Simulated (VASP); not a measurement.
A run of VASP 6.6.1:

File INCAR:

```
SYSTEM = Si48HC48
PREC     = Accurate       ! precision mode
ENCUT    = 520            ! plane-wave cutoff, eV
EDIFF    = 1E-6           ! SCF threshold, eV
ISMEAR   = -1             ! smearing method
SIGMA    = 0.05           ! smearing width, eV
LREAL    = Auto         
LASPH    = .TRUE.         ! aspherical terms in the spheres
NELM     = 100            ! most SCF steps
ALGO     = Normal         ! electronic algorithm
ISIF     = 2              ! what is computed and relaxed
LWAVE    = .FALSE.        ! write WAVECAR
LCHARG   = .FALSE.        ! write CHGCAR
GGA      = PS             ! functional
NBANDS   = 246            ! bands
NELECT   = 386.0
```

KPOINTS

```
Automatic mesh
0
G
  1 1 1
  0 0 0
```

The input POSCAR:

```
Si48HC48
1.0
    9.2342040000      0.0000000000      0.0000000000
    0.0000000000     10.6627400000      0.0000000000
    0.0000000000      0.0000000000     10.0759470000
Si C H
48 48 1
Direct
    0.9989180000      0.0013820000      0.5000460000
    0.3332890000      0.0003000000      0.4998600000
    0.1676710000      0.2512050000      0.4998940000
    0.0008910000      0.5035810000      0.5028840000
    0.6675940000      0.9995870000      0.4997380000
    0.5039720000      0.2456530000      0.4995550000
    0.2675560000      0.5343060000      0.5262080000
    0.1626890000      0.7511470000      0.5031330000
    0.8349090000      0.2512720000      0.4997000000
    0.6717450000      0.5003330000      0.5000520000
    0.4997040000      0.7507630000      0.5001790000
    0.8320510000      0.7509460000      0.4996710000
    0.0006950000      0.1670510000      0.2499700000
    0.3339260000      0.1669970000      0.2493300000
    0.1675710000      0.4166640000      0.2500550000
    0.9991490000      0.6672330000      0.2495900000
    0.6677600000      0.1658080000      0.2489850000
    0.5047630000      0.4147280000      0.2449400000
    0.3336120000      0.6667250000      0.2500480000
    0.1664880000      0.9169290000      0.2503640000
    0.8347030000      0.4173640000      0.2503940000
    0.6665230000      0.6665220000      0.2495590000
    0.4999520000      0.9165780000      0.2497190000
    0.8335320000      0.9165060000      0.2495640000
    0.1663650000      0.0828250000      0.7492900000
    0.9986370000      0.3336320000      0.7497130000
    0.4998590000      0.0831940000      0.7480480000
    0.3340510000      0.3333740000      0.7491420000
    0.1630430000      0.5857900000      0.7478200000
    0.9992170000      0.8348510000      0.7503710000
    0.8325250000      0.0838230000      0.7486300000
    0.6666820000      0.3340090000      0.7484800000
    0.5000390000      0.5833260000      0.7501110000
    0.3318810000      0.8341800000      0.7500310000
    0.8318150000      0.5833220000      0.7502060000
    0.6659440000      0.8327330000      0.7489400000
    0.9995140000      0.9993950000      0.9997340000
    0.3332070000      0.9989860000      0.9995570000
    0.1667690000      0.2490410000      0.9994610000
    0.9999240000      0.4997130000      0.0000050000
    0.6664090000      0.9991640000      0.9990900000
    0.5002360000      0.2485350000      0.9981370000
    0.3327790000      0.4995810000      0.9998780000
    0.1658350000      0.7492410000      0.9999530000
    0.8334450000      0.2495370000      0.9997640000
    0.6673290000      0.4997490000      0.9984990000
    0.4998750000      0.7492770000      0.9997740000
    0.8323300000      0.7495590000      0.9996810000
    0.9999910000      0.0000910000      0.1868910000
    0.3333790000      0.9998880000      0.1869120000
    0.1672140000      0.2499830000      0.1868130000
    0.0009490000      0.5000960000      0.1872350000
    0.6668220000      0.9991880000      0.1864070000
    0.5011910000      0.2480320000      0.1844630000
    0.3353200000      0.4991370000      0.1888510000
    0.1665300000      0.7499440000      0.1872190000
    0.8338700000      0.2500130000      0.1871900000
    0.6690450000      0.5001500000      0.1844990000
    0.4998760000      0.7497110000      0.1870730000
    0.8328210000      0.7499320000      0.1865590000
    0.9987350000      0.0011280000      0.6869400000
    0.3333680000      0.0005860000      0.6865980000
    0.1666240000      0.2508040000      0.6872790000
    0.9961570000      0.4999720000      0.6899470000
    0.6664160000      0.0001260000      0.6869360000
    0.5000660000      0.2502610000      0.6862080000
    0.3336030000      0.5011610000      0.6951380000
    0.1651210000      0.7548660000      0.6904850000
    0.8331880000      0.2503750000      0.6866860000
    0.6658640000      0.5004080000      0.6869780000
    0.4992010000      0.7502310000      0.6872070000
    0.8324760000      0.7504610000      0.6870870000
    0.0008680000      0.1681890000      0.4382770000
    0.3345470000      0.1680600000      0.4379770000
    0.1620090000      0.4147320000      0.4360210000
    0.9962770000      0.6693270000      0.4366620000
    0.6699410000      0.1643700000      0.4371340000
    0.5218380000      0.4064170000      0.4297190000
    0.3329730000      0.6743210000      0.4366190000
    0.1653150000      0.9191900000      0.4383490000
    0.8352930000      0.4184640000      0.4386370000
    0.6656550000      0.6674610000      0.4379480000
    0.5000260000      0.9177610000      0.4380360000
    0.8336380000      0.9174150000      0.4379460000
    0.1664600000      0.0816430000      0.9376870000
    0.0001010000      0.3319760000      0.9384380000
    0.4998210000      0.0816680000      0.9367250000
    0.3334440000      0.3317740000      0.9380440000
    0.1655180000      0.5825540000      0.9389930000
    0.9985590000      0.8325260000      0.9386910000
    0.8329020000      0.0825250000      0.9377540000
    0.6668750000      0.3322580000      0.9371710000
    0.5000400000      0.5823850000      0.9385000000
    0.3333160000      0.8319770000      0.9385630000
    0.8332810000      0.5829590000      0.9380060000
    0.6660140000      0.8324800000      0.9373920000
    0.4221340000      0.4513700000      0.4628590000
```

Potentials or basis: VASP PAW PBE potentials, release 64 (Si, C, H).

Run with:

```sh
$ cat potpaw_PBE.64/Si/POTCAR potpaw_PBE.64/C/POTCAR potpaw_PBE.64/H/POTCAR > POTCAR
$ mpirun -np 1 vasp_gam > vasp.out
```

Hardware: 1 thread of Intel Xeon 8259CL, on a shared host.

Problem. Estimate the wall time of this run.

Solution. Wall time 11 min on 1 thread of Intel Xeon 8259CL, with other jobs on the host, peak memory 0.92 GiB. Counts: scf iterations 16, k points 1.
